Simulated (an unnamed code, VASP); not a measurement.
# Two plane-wave programs on Ca2C

```
CELL_PARAMETERS angstrom
0.00000 3.12858 3.12858
3.12858 0.00000 3.12858
3.12858 3.12858 0.00000
ATOMIC_POSITIONS crystal
C 0.00000 0.00000 0.00000
Ca 0.25000 0.25000 0.25000
Ca 0.75000 0.75000 0.75000
```

Alike in both runs: task single point; functional LDA; k mesh 8 × 8 × 8; no spin polarisation.

|  | VASP | unnamed code |
| --- | --- | --- |
| version | VASP 6.6.1 | unnamed code |
| potentials or method | VASP PAW LDA potentials, release 64 (C, Ca_sv) | plane waves, PAW |
| plane-wave cutoff (eV) | 520 | 420 |
| occupations | gaussian, width 0.01 eV | fixed |
| valence electrons in the cell | 24 | 24 |

|  | VASP | unnamed code | unnamed code less VASP |
| --- | --- | --- | --- |
| gap on the k mesh at the Fermi level (eV) | 0.19 | 0.20 | +0.009 |
| pressure (GPa) | -3.5 | -3.8 | -0.25 |

LDA's correlation is that of Perdew and Zunger in VASP and of Perdew and Wang (1992) in the unnamed code.

Cost of the runs:

|  | VASP | unnamed code |
| --- | --- | --- |
| wall time | not given | 2.5 s |
| run on | 1 core | 2 threads |
| processor | Intel Xeon Platinum 8488C (Sapphire Rapids) | Arm Neoverse N1 |
| launch command | `mpirun -np 1 vasp_std > vasp.out` | `dft run input.yaml --threads 2 --pin off --max-ram 2211MiB --backend cpu --events-out ev --progress --plain --runs-dir out` |

Each time is that of a single run on a host shared with other jobs, which can slow it. A run may also have computed things that aren't shown. The unnamed code was a development build. These times show the scale of the cost.
